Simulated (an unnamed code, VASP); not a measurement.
Two plane-wave programs on Te2Mo

The input INCAR:

```
PREC = Accurate ; ENCUT = 500
EDIFF = 1E-6 ; ISMEAR = 0
SIGMA = 0.02 ; LREAL = F
LASPH = T ; NELM = 120
ALGO = Normal ; ISIF = 2
LWAVE = F ; LCHARG = F
GGA = PE ; IVDW = 12
NBANDS = 35 ; GGA_COMPAT = F
```

Contents of KPOINTS:

```
regular mesh
0
Gamma
  12 12 4
```

File POSCAR:

```
Te2Mo
1.0
    3.4966201935      0.0000000000      0.0000000000
   -1.7483100967      3.0281619149      0.0000000000
    0.0000000000      0.0000000000     13.6950694652
Te Mo
4 2
Direct
    0.3333333333      0.6666666667      0.6173171574
    0.6666666667      0.3333333333      0.1173171574
    0.3333333333      0.6666666667      0.8826828426
    0.6666666667      0.3333333333      0.3826828426
    0.3333333333      0.6666666667      0.2500000000
    0.6666666667      0.3333333333      0.7500000000
```

Input for the unnamed code:

```yaml
crystal:
  lattice:
    - [3.4966201935, 0.0, 0.0]
    - [-1.7483100967, 3.0281619149, 0.0]
    - [0.0, 0.0, 13.6950694652]
  atoms:
    - { symbol: Te, position: [0.3333333333, 0.6666666667, 0.6173171574] }
    - { symbol: Te, position: [0.6666666667, 0.3333333333, 0.1173171574] }
    - { symbol: Te, position: [0.3333333333, 0.6666666667, 0.8826828426] }
    - { symbol: Te, position: [0.6666666667, 0.3333333333, 0.3826828426] }
    - { symbol: Mo, position: [0.3333333333, 0.6666666667, 0.25] }
    - { symbol: Mo, position: [0.6666666667, 0.3333333333, 0.75] }
basis:
  ecutwfc: 420
kpoints:
  mp_grid: { grid: [12, 12, 4] }
  band_path:
    path:
      - [[0.0, 0.0, 0.0], [0.5, 0.0, 0.0], [0.33333333, 0.33333333, 0.0], [0.0, 0.0, 0.0], [0.0, 0.0, 0.5], [0.5, 0.0, 0.5], [0.33333333, 0.33333333, 0.5], [0.0, 0.0, 0.5]]
      - [[0.5, 0.0, 0.5], [0.5, 0.0, 0.0]]
      - [[0.33333333, 0.33333333, 0.5], [0.33333333, 0.33333333, 0.0]]
    npoints: 10
hamiltonian:
  xc: pbe
  dispersion: d3bj
  pseudopotentials: { kind: paw }
scf:
  occupations: { method: gaussian, width: 0.02 }
  n_extra_bands: 9
output:
  forces: true
  stress: true
  eigenvalues: true
```

Alike in both runs: task single point; functional PBE; dispersion D3(BJ); k mesh 12 × 12 × 4; occupations gaussian, width 0.02 eV; no spin polarisation.

```csv
,VASP,unnamed code
version,VASP 6.6.1,unnamed code
potentials or method,"VASP PAW PBE potentials, release 64 (Te, Mo_sv)","scalar-relativistic, plane waves, PAW"
plane-wave cutoff (eV),500,420
valence electrons in the cell,52,92
```

The unnamed code gave:

| Item | Value |
| --- | --- |
| gap on the k mesh at the Fermi level (eV) | 0.65 |
| least direct gap on the mesh (eV) | 1.03 |
| pressure (GPa) | 0.0 |
| traceless stress, the component that is largest in VASP (GPa) | 0.00 |
| rms of the force components (eV/Å) | 0.000 |

**Question.** What did VASP give for the same quantities?

**Answer.** gap on the k mesh at the Fermi level (eV): 0.64; least direct gap on the mesh (eV): 1.04; pressure (GPa): 0.0; traceless stress, the component that is largest in VASP (GPa): 0.05; rms of the force components (eV/Å): 0.007.

Atom by atom the forces differ by 0.007 eV/Å (rms over components). VASP's potentials hold 52 valence electrons a cell and the unnamed code's 92, so a difference there can come from the potentials and not from the codes.

Spin-orbit coupling is off throughout.

Run times:

|  | unnamed code | VASP |
| --- | --- | --- |
| wall time | 17 s | not given |
| run on | 2 threads | 1 core |
| processor | AMD EPYC 7R43 (Zen 3) | virtual AMD Turin |
| launch command | `dft run input.yaml --threads 2 --pin off --max-ram 5120MiB --backend cpu --events-out ev --progress --plain --runs-dir out` | `mpirun -np 1 vasp_std > vasp.out` |

Each run was timed once on a shared host, so it is rough. A time includes anything else that the run computed. The unnamed code was a development build.
